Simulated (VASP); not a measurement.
# Si11N16 (a cell with a defect) in VASP: notebook

Si11N16 (a cell with a defect) is run at these levels: PBE; tasks: single point.

All numbers are computed with VASP 6.6.1; they aren't measurements. Logs are shortened: lines on timing, memory, paths and dates and some standing lists are left out, and cuts for length are marked.

## 1. The cell of the first run

The cell holds a defect, 27 atoms: a = 7.663 Å, b = 7.663 Å, c = 5.852 Å, α = 90.00°, β = 90.00°, γ = 120.00°.

## 2. Single point, PBE

Input file INCAR:

```
SYSTEM = Si11N16
PREC     = Accurate       ! precision mode
ENCUT    = 520            ! plane-wave cutoff, eV
EDIFF    = 1E-6           ! SCF threshold, eV
ISMEAR   = -1             ! smearing method
SIGMA    = 0.01           ! smearing width, eV
LREAL    = .False.        ! projectors in reciprocal space
LASPH    = .True.         ! aspherical terms in the spheres
NELM     = 120            ! most SCF steps
ALGO     = Normal         ! electronic algorithm
ISIF     = 2              ! what is computed and relaxed
LWAVE    = .False.        ! write WAVECAR
LCHARG   = .False.        ! write CHGCAR
GGA      = PE             ! functional
NELECT   = 128.0        
NBANDS   = 81             ! bands
GGA_COMPAT= .False.
```

Input file KPOINTS:

```
regular mesh
0
Gamma
  1 1 1
  0 0 0
```

Input file POSCAR:

```
Si11N16
1.0
    7.6633883300      0.0000000000      0.0000000000
   -3.8316941700      6.6366889800      0.0000000000
    0.0000000000      0.0000000000      5.8522780000
Si N
11 16
Direct
    0.1968389655      0.8192669592      0.3855252604
    0.4170948955      0.2342577759      0.1203586022
    0.8338901676      0.5922730464      0.1253670793
    0.1932323986      0.4165794131      0.3730600289
    0.5882817760      0.7673623120      0.3659388703
    0.7825211389      0.1747363789      0.1240301640
    0.2094060626      0.8170307538      0.8733612791
    0.5308023162      0.4088134924      0.6171665119
    0.1910492838      0.4181737322      0.8771558699
    0.5931587813      0.7689497000      0.8739470340
    0.7827894986      0.1823219385      0.6235419780
    0.3281579345      0.6749058173      0.3595502469
    0.6718325228      0.3228082567      0.1269638934
    0.9502778016      0.6686569181      0.3702066101
    0.2863331334      0.9759351417      0.1270149846
    0.6753589862      0.7100105209      0.1186555047
    0.3775843446      0.3452674981      0.3673839486
    0.0470284071      0.3142915099      0.1274353337
    0.7205882943      0.0317316362      0.3745956703
    0.3383660004      0.6762857222      0.8888631060
    0.6715617337      0.3113284359      0.6278179198
    0.9741714130      0.6318604070      0.8990027473
    0.2684311092      0.9372146290      0.6299839140
    0.6242023042      0.6752067203      0.6202653052
    0.3693726129      0.3374819894      0.8741050921
    0.0535772561      0.3245298983      0.6229671591
    0.7264137586      0.0336129960      0.8718992843
```

Potentials or basis: VASP PAW PBE potentials, release 64 (Si, N).

Launch:

```sh
$ cat potpaw_PBE.64/Si/POTCAR potpaw_PBE.64/N/POTCAR > POTCAR
$ mpirun -np 1 vasp_gam > vasp.out
```

OUTCAR:

```text
SYSTEM = Si11N16
   PREC = Accurate
   ENCUT = 520
   EDIFF = 1E-6
   ISMEAR = -1
   LREAL = .False.
   LASPH = .True.
   NELM = 120
   ISIF = 2
   GGA = PE
   NELECT = 128.0

 ion  position               nearest neighbor table
   1  0.197  0.819  0.386-  23 1.63  14 1.65  12 1.84  15 1.84   7 2.86   3 2.87   7 3.00   4 3.07

   2  0.417  0.234  0.120-  15 1.71  13 1.72  25 1.77  17 1.78   3 2.99   6 3.05   9 3.07   4 3.08
                             7 3.12   8 3.14
   3  0.834  0.592  0.125-  14 1.63  22 1.64  13 1.80  16 1.84   1 2.87   7 2.91   2 2.99   6 3.02
                             5 3.14  10 3.15
   4  0.193  0.417  0.373-  12 1.72  26 1.74  18 1.75  17 1.75   5 2.87   9 2.90   9 2.95   8 2.98
                             1 3.07   2 3.08  11 3.10   6 3.10
   5  0.588  0.767  0.366-  24 1.73  16 1.74  12 1.75  19 1.76   4 2.87  10 2.88   8 2.95  10 2.97
                             6 3.05   3 3.14  11 3.14
   6  0.783  0.175  0.124-  13 1.72  19 1.75  27 1.75  18 1.76  11 2.92  11 2.93   3 3.02   5 3.05
                             2 3.05  10 3.07   9 3.09   4 3.10
   7  0.209  0.817  0.873-  23 1.63  22 1.65  20 1.79  15 1.82   1 2.86   3 2.91   9 2.99   1 3.00
                             2 3.12  10 3.14
   8  0.531  0.409  0.617-  21 1.59  17 1.78  24 1.79  25 1.85   5 2.95  10 2.96   4 2.98   9 3.05
                             2 3.14
   9  0.191  0.418  0.877-  20 1.72  26 1.76  25 1.76  18 1.77   4 2.90  10 2.90   4 2.95   7 2.99
                             8 3.05   2 3.07   6 3.09  11 3.10
  10  0.593  0.769  0.874-  16 1.71  20 1.71  24 1.72  27 1.76   5 2.88   9 2.90   8 2.96   5 2.97
                             6 3.07  11 3.11   7 3.14   3 3.15
  11  0.783  0.182  0.624-  21 1.60  27 1.76  19 1.77  26 1.80   6 2.92   6 2.93   9 3.10   4 3.10
                            10 3.11   5 3.14
  12  0.328  0.675  0.360-   4 1.72   5 1.75   1 1.84
  13  0.672  0.323  0.127-   2 1.72   6 1.72   3 1.80
  14  0.950  0.669  0.370-   3 1.63   1 1.65
  15  0.286  0.976  0.127-   2 1.71   7 1.82   1 1.84
  16  0.675  0.710  0.119-  10 1.71   5 1.74   3 1.84
  17  0.378  0.345  0.367-   4 1.75   2 1.78   8 1.78
  18  0.047  0.314  0.127-   4 1.75   6 1.76   9 1.77
  19  0.721  0.032  0.375-   6 1.75   5 1.76  11 1.77
  20  0.338  0.676  0.889-  10 1.71   9 1.72   7 1.79
  21  0.672  0.311  0.628-   8 1.59  11 1.60
  22  0.974  0.632  0.899-   3 1.64   7 1.65
  23  0.268  0.937  0.630-   7 1.63   1 1.63
  24  0.624  0.675  0.620-  10 1.72   5 1.73   8 1.79
  25  0.369  0.337  0.874-   9 1.76   2 1.77   8 1.85
  26  0.054  0.325  0.623-   4 1.74   9 1.76  11 1.80
  27  0.726  0.034  0.872-   6 1.75  10 1.76  11 1.76

  LATTYP: Found a hexagonal cell.
 ALAT       =     7.6633883300
 C/A-ratio  =     0.7636671597

  Lattice vectors:

 A1 = (   7.6633883300,   0.0000000000,   0.0000000000)
 A2 = (  -3.8316941700,   6.6366889800,   0.0000000000)
 A3 = (   0.0000000000,   0.0000000000,   5.8522780000)

Analysis of symmetry for initial positions (statically):
=====================================================================
 Subroutine PRICEL returns:
 Original cell was already a primitive cell.

 Routine SETGRP: Setting up the symmetry group for a
 hexagonal supercell.

 Subroutine GETGRP returns: Found  1 space group operations
 (whereof  1 operations were pure point group operations)
 out of a pool of 24 trial point group operations.

The static configuration has the point symmetry C_1 .

Analysis of symmetry for dynamics (positions and initial velocities):
=====================================================================
 Subroutine PRICEL returns:
 Original cell was already a primitive cell.

 Routine SETGRP: Setting up the symmetry group for a
 hexagonal supercell.

 Subroutine GETGRP returns: Found  1 space group operations
 (whereof  1 operations were pure point group operations)
 out of a pool of 24 trial point group operations.

The dynamic configuration has the point symmetry C_1 .

 Subroutine INISYM returns: Found  1 space group operations
 (whereof  1 operations are pure point group operations),
 and found     1 'primitive' translations

----------------------------------------------------------------------------------------

                                     Primitive cell

  volume of cell :     297.6441

  direct lattice vectors                    reciprocal lattice vectors
     7.663388330  0.000000000  0.000000000     0.130490582  0.075338772  0.000000000
    -3.831694170  6.636688980  0.000000000     0.000000000  0.150677545  0.000000000
     0.000000000  0.000000000  5.852278000     0.000000000  0.000000000  0.170873632

  length of vectors
     7.663388330  7.663388339  5.852278000     0.150677545  0.150677545  0.170873632

  position of ions in fractional coordinates (direct lattice)
     0.196838965  0.819266959  0.385525260
     0.417094896  0.234257776  0.120358602
     0.833890168  0.592273046  0.125367079
     0.193232399  0.416579413  0.373060029
     0.588281776  0.767362312  0.365938870
     0.782521139  0.174736379  0.124030164
[... 19 lines left out ...]
     0.053577256  0.324529898  0.622967159
     0.726413759  0.033612996  0.871899284

  ion indices of the primitive-cell ions
   primitive index   ion index
                 1           1
                 2           2
                 3           3
                 4           4
                 5           5
                 6           6
[... 19 lines left out ...]
                26          26
                27          27

----------------------------------------------------------------------------------------

 KPOINTS: regular mesh

Automatic generation of k-mesh.
 Grid dimensions read from file:
 generate k-points for:    1    1    1

 Generating k-lattice:

  Cartesian coordinates                     Fractional coordinates (reciprocal lattice)
     0.130490582  0.075338772  0.000000000     1.000000000  0.000000000  0.000000000
     0.000000000  0.150677545  0.000000000     0.000000000  1.000000000  0.000000000
     0.000000000  0.000000000  0.170873632     0.000000000  0.000000000  1.000000000

  Length of vectors
     0.150677545  0.150677545  0.170873632

  Shift w.r.t. Gamma in fractional coordinates (k-lattice)
     0.000000000  0.000000000  0.000000000

 Subroutine IBZKPT returns following result:
 ===========================================

 Found      1 irreducible k-points:

 Following reciprocal coordinates:
            Coordinates               Weight
  0.000000  0.000000  0.000000      1.000000
   k-points           NKPTS =      1   k-points in BZ     NKDIM =      1   number of bands    NBANDS=     81
   number of dos      NEDOS =    301   number of ions     NIONS =     27
   total plane-waves  NPLWV = 172800
   dimension x,y,z NGX =    60 NGY =   60 NGZ =   48
   dimension x,y,z NGXF=   120 NGYF=  120 NGZF=   96
   ions per type =              11  16
   NGX,Y,Z   is equivalent  to a cutoff of  13.02, 13.02, 13.64 a.u.
   NGXF,Y,Z  is equivalent  to a cutoff of  26.03, 26.03, 27.27 a.u.
 SYSTEM =  Si11N16
   PREC   = accura    normal or accurate (medium, high low for compatibility)
   ISTART =      0    job   : 0-new  1-cont  2-samecut
   ICHARG =      2    charge: 1-file 2-atom 10-const
   ISPIN  =      1    spin polarized calculation?
   LNONCOLLINEAR =      F non collinear calculations
   LSORBIT =      F    spin-orbit coupling
   LASPH  =      T    aspherical Exc in radial PAW
   ENCUT  =  520.0 eV  38.22 Ry    6.18 a.u.  14.25 14.25 10.88*2*pi/ulx,y,z
   NELM   =    120;   NELMIN=  2; NELMDL= -5     # of ELM steps
   EDIFF  = 0.1E-05   stopping-criterion for ELM
   LREAL  =      F    real-space projection
   EDIFFG = 0.1E-04   stopping-criterion for IOM
   NSW    =      0    number of steps for IOM
   IBRION =     -1    ionic relax: 0-MD 1-quasi-New 2-CG
   NFREE  =      0    steps in history (QN), initial steepest desc. (CG)
   ISIF   =      2    stress and relaxation
   ISYM   =      2    0-nonsym 1-usesym 2-fastsym
   POTIM  = 0.5000    time-step for ionic-motion
   TEBEG  =    0.0;   TEEND  =   0.0 temperature during run
   PSTRESS=    0.0 pullay stress
   NELECT =     128.0000    total number of electrons
   NUPDOWN=      -1.0000    fix difference up-down
   EMIN   =  10.00;   EMAX   =-10.00  energy-range for DOS
   EFERMI =   0.00;   METHOD = LEGACY
   ISMEAR =    -1;   SIGMA  =   0.01  broadening in eV -4-tet -1-fermi 0-gaus
   EFERMI_NEDOS =   21; number of points for ismear=-14 and -15
   IALGO  =     38    algorithm
   IMIX   =      4    mixing-type and parameters
     AMIX     =   0.40;   BMIX     =  1.00
     AMIX_MAG =   1.60;   BMIX_MAG =  1.00
  volume/ion in A,a.u.               =      11.02        74.39
  Fermi-wavevector in a.u.,A,eV,Ry     =   1.235698  2.335131 20.775416  1.526950
  Thomas-Fermi vector in A             =   2.370337
   LORBIT       =      0    0 simple, 1 ext, 2 COOP (PROOUT), +10 PAW based schemes
   GGA     = PE    functional components
   LHFCALC =     F    Hartree Fock is set to
   AEXX    =    0.0000 exact exchange contribution
   IVDW    =     0    specifies the selected vdW correction
   LEPSILON=     F    determine dielectric tensor
   LRPA    =     F    only Hartree local field effects (RPA)
 non-spin polarized calculation
  energy-cutoff  :      520.00
  volume of cell :      297.64
 maximum number of plane-waves:      3980
 NGX is ok and might be reduce to    60
   NGX = 29   NGY = 29   NGZ = 21

 number of electron     128.0000000 magnetization

 Free energy of the ion-electron system (eV)
  ---------------------------------------------------
  ext. energy  EPLUGINS =         0.00000000
  ---------------------------------------------------
  free energy    TOTEN  =      -183.34807577 eV

  energy without entropy =     -183.34807577  energy(sigma->0) =     -183.34807577

 E-fermi :   7.2156     XC(G=0): -10.6389

 val. band max:        6.9434940512   @ k =   0.0000   0.0000   0.0000
 cond. band min:       9.4499098648   @ k =   0.0000   0.0000   0.0000
 fundamental gap:      2.5064158136
 Fermi energy:         7.2155845039

 k-point     1 :       0.0000    0.0000    0.0000
  band No.  band energies     occupation
      1     -12.5318      2.00000
      2     -11.0228      2.00000
      3     -11.0121      2.00000
      4     -10.3620      2.00000
      5     -10.1653      2.00000
      6     -10.0127      2.00000
[... 68 lines left out ...]
     75      12.4889      0.00000
     76      12.5584      0.00000
 [bands above 76 left out]

------------------------ aborting loop because EDIFF is reached ----------------------------------------

  FORCE on cell =-STRESS in cart. coord.  units (eV):
  Direction    XX          YY          ZZ          XY          YZ          ZX
  --------------------------------------------------------------------------------------
  -------------------------------------------------------------------------------------
  Total       39.4385131     40.0874633     64.3567873      4.6492448     -0.7476262      1.4144012
  in kB      212.2921174    215.7853275    346.4237763     25.0262483     -4.0243693      7.6135282
  external PRESSURE =     258.1670737 kB  Pullay stress =       0.0000000 kB

 VOLUME and BASIS-vectors are now :
 -----------------------------------------------------------------------------
  energy-cutoff  :      520.00
  volume of cell :      297.64
      direct lattice vectors                 reciprocal lattice vectors
     7.663388330  0.000000000  0.000000000     0.130490582  0.075338772  0.000000000
    -3.831694170  6.636688980  0.000000000     0.000000000  0.150677545  0.000000000
     0.000000000  0.000000000  5.852278000     0.000000000  0.000000000  0.170873632

 POSITION                                       TOTAL-FORCE (eV/Angst)
 -----------------------------------------------------------------------------------
     -1.63073      5.43722      2.25620         0.140276      0.103035     -0.063236
      2.29876      1.55470      0.70437         0.057623      0.068956      0.009824
      4.12101      3.93073      0.73368         0.081856      0.059907      0.097303
     -0.11539      2.76471      2.18325        -0.107424      0.013877     -0.059014
      1.56793      5.09274      2.14158         0.111888     -0.045257      0.050802
      5.32723      1.15967      0.72586         0.006796     -0.016358     -0.012592
[... 19 lines left out ...]
     -0.83292      2.15380      3.64578        -0.055853      0.021334     -0.011973
      5.43800      0.22308      5.10260        -0.019445      0.006229     -0.034373
 -----------------------------------------------------------------------------------
    total drift:                                0.000019     -0.000243      0.000308

  FREE ENERGIE OF THE ION-ELECTRON SYSTEM (eV)
  ---------------------------------------------------
  free  energy   TOTEN  =      -183.3480757717 eV

  energy  without entropy=     -183.3480757717  energy(sigma->0) =     -183.34807577
```

Wall time 94 s (1 thread of Intel Xeon 8481C, shared host); peak memory 0.38 GiB.

Results:

```
Free energy   : -183.3481 eV
Largest force : 1.159 eV/Å
```

Forces in eV/Å, atoms in the order of the input:
```
Si   0.140  0.103 -0.063
Si   0.058  0.069  0.010
Si   0.082  0.060  0.097
Si  -0.107  0.014 -0.059
Si   0.112 -0.045  0.051
Si   0.007 -0.016 -0.013
Si   0.048  0.041 -0.022
Si  -0.724 -0.631  0.649
Si  -0.110  0.060 -0.049
Si   0.062  0.015 -0.017
Si  -0.079  0.029 -0.013
N    0.053  0.036 -0.034
N    0.033  0.080 -0.018
N    0.206  0.169 -0.072
N    0.093  0.065 -0.091
N    0.059 -0.052  0.001
N   -0.169 -0.158 -0.015
N    0.043 -0.030 -0.085
N    0.034 -0.011  0.007
N    0.014  0.037  0.021
N   -0.019  0.079 -0.149
N    0.069  0.010 -0.007
N    0.131  0.100  0.045
N   -0.060 -0.167  0.036
N    0.099  0.117 -0.165
N   -0.056  0.021 -0.012
N   -0.019  0.006 -0.034
```

Caveat: the k points lie up to 1.07 Å⁻¹ apart, too coarse for converged energies, forces and pressures; the cell carries a net charge on a neutralising background, which shifts energy and pressure; the cell is charged against a uniform background, so pressure and absolute levels hang on convention.

## 3. Single point, PBE

Input file INCAR:

```
SYSTEM = Si11N16
  ALGO = Normal
  EDIFF = 1E-6
  ENCUT = 520
  GGA = PE
  GGA_COMPAT = .False.
  ISIF = 2
  ISMEAR = -1
  LASPH = .True.
  LCHARG = .False.
  LREAL = .False.
  LWAVE = .False.
  NBANDS = 81
  NELECT = 128.0
  NELM = 120
  PREC = Accurate
  SIGMA = 0.01
```

Input file KPOINTS:

```
k-points
0
Gamma
  1 1 1
  0 0 0
```

Input file POSCAR:

```
Si11N16
1.0
    7.6633883300      0.0000000000      0.0000000000
   -3.8316941700      6.6366889800      0.0000000000
    0.0000000000      0.0000000000      5.8522780000
Si N
11 16
Direct
    0.2103164135      0.8192514502      0.3717181042
    0.4134067165      0.2328668937      0.1249207260
    0.8336754344      0.6064387592      0.1238081633
    0.1803822871      0.4101077138      0.3754598431
    0.5959016284      0.7720772382      0.3770342835
    0.7739221522      0.1834591755      0.1247708714
    0.2151428523      0.8149579087      0.8790099695
    0.4053063213      0.2199299893      0.6264509931
    0.1786333354      0.4120374121      0.8750021520
    0.5969791033      0.7723748075      0.8683174979
    0.7680051819      0.1754560494      0.6244617352
    0.3289297001      0.6692136805      0.3700159623
    0.6721200547      0.3410760730      0.1283006387
    0.9656220241      0.6933244371      0.3601475299
    0.3197301635      0.9754990083      0.1234102247
    0.6555642649      0.6953511487      0.1213663877
    0.3267105817      0.2920905999      0.3741015728
    0.0389471892      0.3294838209      0.1264457441
    0.7164321958      0.0385018484      0.3675815193
    0.3344666378      0.6693979689      0.8777742124
    0.6440239487      0.2962944291      0.6254982297
    0.9744428284      0.6551074128      0.8933234216
    0.2733456800      0.9551676201      0.6275350192
    0.6538010705      0.7195773606      0.6227838756
    0.3249294085      0.2921465571      0.8768510926
    0.0381189596      0.3256767236      0.6241195631
    0.7189506965      0.0393829342      0.8810819236
```

Potentials or basis: VASP PAW PBE potentials, release 64 (Si, N).

Launch:

```sh
$ cat potpaw_PBE.64/Si/POTCAR potpaw_PBE.64/N/POTCAR > POTCAR
$ mpirun -np 1 vasp_gam > vasp.out
```

Run time: 49 s. Hardware: 1 thread of Intel Xeon 8481C, shared host; peak memory 0.39 GiB.

Results (log left out):

```
Free energy   : -184.1835 eV
Largest force : 0.036 eV/Å
```

Forces in eV/Å, atoms in the order of the input:
```
Si   0.028  0.014  0.010
Si  -0.009  0.009  0.001
Si  -0.025 -0.022  0.001
Si  -0.009 -0.019  0.001
Si   0.009  0.010 -0.009
Si   0.011  0.007  0.001
Si   0.029  0.018 -0.013
Si  -0.027  0.006  0.000
Si  -0.009 -0.015 -0.001
Si   0.005  0.008  0.006
Si   0.034 -0.004  0.000
N   -0.001  0.020 -0.005
N   -0.003  0.020  0.000
N   -0.018 -0.007 -0.014
N   -0.005 -0.019 -0.001
N    0.002  0.001 -0.004
N    0.006 -0.005  0.003
N   -0.002  0.000  0.001
N   -0.002 -0.010  0.000
N    0.004  0.022  0.006
N   -0.003  0.003 -0.001
N   -0.014 -0.011  0.013
N    0.006 -0.001  0.004
N   -0.015 -0.001  0.004
N    0.006 -0.006 -0.003
N    0.000 -0.004 -0.002
N   -0.002 -0.012  0.000
```

Levels at points of the mesh, in eV from the Fermi level:
```csv
k point,band 61,band 62,band 63,band 64,band 65,band 66,band 67,band 68
"(0.00, 0.00, 0.00)",-1.18,-1.01,-1.00,-0.25,2.46,2.91,2.93,2.99
```

Caveat: the k points lie up to 1.07 Å⁻¹ apart, too coarse for converged energies, forces and pressures; the cell carries a net charge on a neutralising background, which shifts energy and pressure; the cell is charged against a uniform background, so pressure and absolute levels hang on convention.
